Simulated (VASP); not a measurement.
# Be (Fd-3m) in VASP: settings compared, part 2 of 2

VASP 6.6.1.

## (4) Single point, PBEsol

This run uses another cell than the first one, of 10.85 Å³/atom.

INCAR

```
PREC = Accurate ; ENCUT = 600
EDIFF = 1E-6 ; ISMEAR = 1
SIGMA = 0.15 ; LREAL = False
LASPH = True ; NELM = 120
ALGO = Normal ; ISIF = 2
LWAVE = False ; LCHARG = True
GGA = PS ; LELF = True
LVHAR = True ; NBANDS = 9
GGA_COMPAT = False
```

KPOINTS

```
regular mesh
0
Gamma
  15 15 15
```

POSCAR

```
Be
1.0
    0.0000000000      2.2139906884      2.2139906884
    2.2139906884      0.0000000000      2.2139906884
    2.2139906884      2.2139906884      0.0000000000
Be
2
Direct
   -0.1250000000     -0.1250000000     -0.1250000000
    0.1250000000      0.1250000000      0.1250000000
```

Potentials or basis: VASP PAW PBE potentials, release 64 (Be).

Started as:

```console
> cat potpaw_PBE.64/Be/POTCAR > POTCAR
> mpirun -np 1 vasp_std > vasp.out
```

OUTCAR:

```text
PREC = Accurate
   ENCUT = 600
   EDIFF = 1E-6
   ISMEAR = 1
   LREAL = False
   LASPH = True
   NELM = 120
   ISIF = 2
   GGA = PS

 ion  position               nearest neighbor table
   1  0.875  0.875  0.875-   2 1.92   2 1.92   2 1.92   2 1.92
   2  0.125  0.125  0.125-   1 1.92   1 1.92   1 1.92   1 1.92

  LATTYP: Found a face centered cubic cell.
 ALAT       =     4.4279813768

  Lattice vectors:

 A1 = (   0.0000000000,   2.2139906884,   2.2139906884)
 A2 = (   2.2139906884,   0.0000000000,   2.2139906884)
 A3 = (   2.2139906884,   2.2139906884,   0.0000000000)

Analysis of symmetry for initial positions (statically):
=====================================================================
 Subroutine PRICEL returns:
 Original cell was already a primitive cell.

 Routine SETGRP: Setting up the symmetry group for a
 face centered cubic supercell.

 Subroutine GETGRP returns: Found 48 space group operations
 (whereof 12 operations were pure point group operations)
 out of a pool of 48 trial point group operations.

The static configuration has the point symmetry D_3d.
 The point group associated with its full space group is O_h .

[... 169 lines left out ...]
 k-point     1 :       0.0000    0.0000    0.0000
  band No.  band energies     occupation
      1      -5.0543      2.00000
      2       9.4776      0.00000
      3       9.4776      0.00000
      4       9.4776      0.00000
      5      12.2788      0.00000
      6      12.2788      0.00000
      7      12.2788      0.00000
      8      21.5266      0.00000
      9      21.5632      0.00000
[... 265 lines left out ...]
 k-point    24 :       0.2000    0.1333    0.0000
  band No.  band energies     occupation
      1      -4.3472      2.00000
      2       6.6677      0.00000
      3       7.1562      0.00000
      4       8.4278      0.00000
      5      12.1687      0.00000
      6      15.3377      0.00000
      7      15.3529      0.00000
      8      16.1399      0.00000
      9      22.4490      0.00000

 [... further k-points ...]

------------------------ aborting loop because EDIFF is reached ----------------------------------------

  FORCE on cell =-STRESS in cart. coord.  units (eV):
  Direction    XX          YY          ZZ          XY          YZ          ZX
  --------------------------------------------------------------------------------------
  -------------------------------------------------------------------------------------
  Total        2.9007492      2.9007492      2.9007492     -0.0000000     -0.0000000      0.0000000
  in kB      214.1230408    214.1230408    214.1230408     -0.0000000     -0.0000000      0.0000000
  external PRESSURE =     214.1230408 kB  Pullay stress =       0.0000000 kB

 VOLUME and BASIS-vectors are now :
 -----------------------------------------------------------------------------
  energy-cutoff  :      600.00
  volume of cell :       21.70
      direct lattice vectors                 reciprocal lattice vectors
     0.000000000  2.213990688  2.213990688    -0.225836542  0.225836542  0.225836542
     2.213990688  0.000000000  2.213990688     0.225836542 -0.225836542  0.225836542
     2.213990688  2.213990688  0.000000000     0.225836542  0.225836542 -0.225836542

 POSITION                                       TOTAL-FORCE (eV/Angst)
 -----------------------------------------------------------------------------------
      3.87448      3.87448      3.87448         0.000000      0.000000     -0.000000
      0.55350      0.55350      0.55350        -0.000000     -0.000000      0.000000
 -----------------------------------------------------------------------------------
    total drift:                               -0.000000     -0.000000     -0.000000

  FREE ENERGIE OF THE ION-ELECTRON SYSTEM (eV)
  ---------------------------------------------------
  free  energy   TOTEN  =        -4.2249467313 eV

  energy  without entropy=       -4.2250807776  energy(sigma->0) =       -4.22499141
```

OSZICAR:

```text
N       E                     dE             d eps       ncg     rms          rms(c)
DAV:   1     0.356921479251E+00    0.35692E+00   -0.16648E+03  2160   0.388E+02
DAV:   2    -0.421942473216E+01   -0.45763E+01   -0.44041E+01  3220   0.491E+01
DAV:   3    -0.427898713761E+01   -0.59562E-01   -0.59482E-01  2634   0.416E+00
DAV:   4    -0.427908017633E+01   -0.93039E-04   -0.93032E-04  3044   0.185E-01
DAV:   5    -0.427908021815E+01   -0.41814E-07   -0.41768E-07  2645   0.333E-03    0.114E+00
DAV:   6    -0.424117115207E+01    0.37909E-01   -0.13099E-02  2918   0.803E-01    0.684E-01
DAV:   7    -0.422494637971E+01    0.16225E-01   -0.20013E-02  3016   0.889E-01    0.379E-02
DAV:   8    -0.422495036929E+01   -0.39896E-05   -0.10734E-04  2507   0.665E-02    0.894E-03
DAV:   9    -0.422494668478E+01    0.36845E-05   -0.43293E-06  2595   0.142E-02    0.188E-03
DAV:  10    -0.422494673128E+01   -0.46498E-07   -0.38913E-08  1585   0.135E-03
   1 F= -.42249467E+01 E0= -.42249914E+01  d E =0.134046E-03
```

Run time: 14 s. Hardware: 1 thread of Intel Xeon 8481C, shared host; peak memory 0.16 GiB.

What came out:

| Item | Value |
| --- | --- |
| Free energy | -4.2249 eV |
| Pressure | 21.4 GPa |
| Band gap on the k mesh | zero (bands 2 and 3 overlap by 7.82 eV) |

Caveat: the cell stands under pressure; the PAW data sets were made with another functional, which shifts forces and pressure a little.

## (5) The runs side by side

```tsv
level	cell	smearing	gap on the mesh (eV)	pressure (GPa)
RPBE	a = 3.264 Å, angles 60.0°, 2 atoms	fermi-dirac 0.05 eV	none	12.0
revPBE	a = 3.446 Å, angles 60.0°, 2 atoms	fermi-dirac 0.05 eV	none	1.7
PBEsol	a = 3.131 Å, angles 60.0°, 2 atoms	methfessel-paxton 0.15 eV	none	21.4
```

Alike in all rows: task single point; potentials or basis VASP PAW PBE potentials, release 64 (Be); no spin polarisation; k mesh 15 × 15 × 15; cutoff (eV) 600.

Caveats: the PAW data sets were made with another functional, which shifts forces and pressure a little; the cell stands under pressure (at least some runs).

Total energies depend on the potentials used, so only differences within one code and one set of settings carry meaning.
